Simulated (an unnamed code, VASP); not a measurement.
NaHgF3: VASP beside the unnamed code

The input INCAR:

```
PREC = Accurate ; ENCUT = 1130
EDIFF = 1E-6 ; ISMEAR = 0
SIGMA = 0.01 ; LREAL = F
LASPH = T ; NELM = 120
ALGO = Normal ; ISIF = 2
LWAVE = F ; LCHARG = F
GGA = PE ; NBANDS = 33
GGA_COMPAT = F
```

The input KPOINTS:

```
regular mesh
0
Gamma
  6 6 6
```

Contents of POSCAR:

```
NaHgF3
1.0
    4.6061555430      0.0000000000      0.0000000000
    0.0000000000      4.6061555430      0.0000000000
    0.0000000000      0.0000000000      4.6061555430
Na Hg F
1 1 3
Direct
    0.0000000000      0.0000000000      0.0000000000
    0.5000000000      0.5000000000      0.5000000000
    0.5000000000      0.5000000000      0.0000000000
    0.5000000000      0.0000000000      0.5000000000
    0.0000000000      0.5000000000      0.5000000000
```

Input for the unnamed code:

```yaml
crystal:
  lattice:
    - [4.606155543, 0.0, 0.0]
    - [0.0, 4.606155543, 0.0]
    - [0.0, 0.0, 4.606155543]
  atoms:
    - { symbol: Na, position: [0.0, 0.0, 0.0] }
    - { symbol: Hg, position: [0.5, 0.5, 0.5] }
    - { symbol: F, position: [0.5, 0.5, 0.0] }
    - { symbol: F, position: [0.5, 0.0, 0.5] }
    - { symbol: F, position: [0.0, 0.5, 0.5] }
kpoints:
  mp_grid: { grid: [6, 6, 6] }
hamiltonian:
  xc: pbe
scf:
  occupations: { method: fixed }
  n_extra_bands: 5
output:
  forces: true
  stress: true
  eigenvalues: true
```

Alike in both runs: task single point; functional PBE; k mesh 6 × 6 × 6; no spin polarisation.

|  | VASP | unnamed code |
| --- | --- | --- |
| version | VASP 6.6.1 | unnamed code |
| potentials or method | VASP PAW PBE potentials, release 64 (Na_sv, Hg_sv_GW, F) | plane waves, PAW |
| plane-wave cutoff (eV) | 1130 | 420 |
| occupations | gaussian, width 0.01 eV | fixed |
| valence electrons in the cell | 50 | 50 |

```tsv
	VASP	unnamed code	unnamed code less VASP
gap on the k mesh at the Fermi level (eV)	0.43	0.44	+0.011
pressure (GPa)	-1.5	-1.4	+0.14
```

Neither program's run includes spin-orbit coupling.

Cost of the runs:

|  | VASP | unnamed code |
| --- | --- | --- |
| wall time | not given | 1.3 s |
| run on | 1 core | 2 threads |
| processor | Intel Xeon Platinum 8259CL (Skylake/Cascade Lake) | Arm Neoverse V2 |
| launch command | `mpirun -np 1 vasp_std > vasp.out` | `dft run input.yaml --threads 2 --pin off --max-ram 3686MiB --backend cpu --events-out ev --progress --plain --runs-dir out` |

Each time is that of a single run on a shared host, so it is rough. A run may also have computed things that aren't shown. The unnamed code was a development build. These times show the scale of the cost.
